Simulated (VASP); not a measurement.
Input of a VASP 6.6.1 run:

The input INCAR:

```
SYSTEM = GdN
ALGO = Normal ; EDIFF = 1E-8
ENCUT = 520 ; GGA = PE
ISIF = 2 ; ISMEAR = -1
ISPIN = 2 ; LASPH = .TRUE.
LCHARG = .FALSE. ; LEFG = .TRUE.
LMAXMIX = 6 ; LORBIT = 11
LREAL = .FALSE. ; LWAVE = .FALSE.
MAGMOM = 7 0 ; NBANDS = 22
NELM = 150 ; PREC = Accurate
SIGMA = 0.05
```

Contents of KPOINTS:

```
k-points
0
G
  15 15 15
  0 0 0
```

POSCAR

```
GdN
1.0
    0.0000000000      2.5245842131      2.5245842131
    2.5245842131      0.0000000000      2.5245842131
    2.5245842131      2.5245842131      0.0000000000
Gd N
1 1
Direct
    0.0000000000      0.0000000000      0.0000000000
    0.5000000000      0.5000000000      0.5000000000
```

Potentials or basis: VASP PAW PBE potentials, release 64 (Gd, N).

The run is started by

```console
$ cat potpaw_PBE.64/Gd/POTCAR potpaw_PBE.64/N/POTCAR > POTCAR
$ mpirun -np 1 vasp_std > vasp.out
```

Estimate the net moment.

7.00 μB per cell.

Estimate the site moments.

Gd +6.80; N -0.08 μB.

Predict the pressure.

-5.3 GPa.

Caveat: the cell stands under tension; a cell with one magnetic atom can't hold antiferromagnetic order, which such compounds often take. The state reached can hang on the start; a lower one may exist.

Run time: the VASP run behind this (2 atoms in its input) took 5.7 min of wall time on one MPI rank of Intel Xeon 6975P-C (Granite Rapids). The host was shared, so the time is rough.
